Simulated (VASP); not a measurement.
# AlP: relaxation of cell and atoms with revPBE

Crystal: AlP.

```
P Al
1.0
     0.00000    2.72550    2.72550
     2.72550    0.00000    2.72550
     2.72550    2.72550    0.00000
P Al
1 1
Direct
  0.75000 0.75000 0.75000
  0.00000 0.00000 0.00000
```

```json
{
  "Program": "VASP 6.6.1",
  "Task": "relaxation of cell and atoms",
  "Functional": "revPBE",
  "Potentials or basis": "VASP PAW PBE potentials, release 64 (P, Al)",
  "Cutoff": "500 eV",
  "k mesh": "8 × 8 × 8",
  "Occupations": "fermi-dirac, width 0.05 eV",
  "Spin": "no spin polarisation",
  "Dipole correction": "no",
  "Further INCAR settings": "ALGO = Normal; EDIFF = 1e-07; IBRION = 2; EDIFFG = -0.005; NSW = 80; ISIF = 3"
}
```

* Relaxed volume: 21.14 Å³/atom
* Relaxed cell: a = 3.910 Å, b = 3.910 Å, c = 3.910 Å, α = 60.00°, β = 60.00°, γ = 60.00°
* Space group after relaxing (to 0.05 Å): F-43m (No. 216)
* Energy gained by relaxing: 10.2 meV/atom
* Ionic steps: 3
* Pressure after relaxing: 0.0 GPa
* Band gap on the k mesh: 1.71 eV, indirect (least direct gap 3.09 eV)

Step by step:
| step | energy change (eV) | largest force (eV/Å) | pressure (GPa) | volume (Å³) |
| --- | --- | --- | --- | --- |
| 1 | 0.0000 | 0.0000 | 3.80 | 40.49 |
| 2 | -0.0137 | 0.0000 | -1.93 | 43.37 |
| 3 | -0.0204 | 0.0000 | 0.00 | 42.28 |

Final structure:
```
CELL_PARAMETERS angstrom
0.00000 2.76508 2.76508
2.76508 0.00000 2.76508
2.76508 2.76508 0.00000
ATOMIC_POSITIONS crystal
P 0.75000 0.75000 0.75000
Al 0.00000 0.00000 0.00000
```

Levels at points of the mesh, in eV from the valence-band top:
```csv
k point,band 1,band 2,band 3,band 4,band 5,band 6,band 7,band 8
"(0.00, 0.00, 0.00)",-11.27,0.00,0.00,0.00,3.09,4.53,4.53,4.53
"(0.50, 0.00, 0.00)",-9.69,-5.33,-0.74,-0.74,2.75,4.83,4.83,8.26
"(0.50, 0.50, 0.00)",-9.07,-5.15,-2.02,-2.02,1.71,2.54,10.81,10.81
```

Run time: 13 s on 1 thread of AMD EPYC 9R45 96-Core Processor (Zen 5) (shared host), peak memory 0.12 GiB.

Caveat: the PAW data sets were made with another functional, which shifts forces and pressure a little. revPBE gives volumes clearly too large for solids.
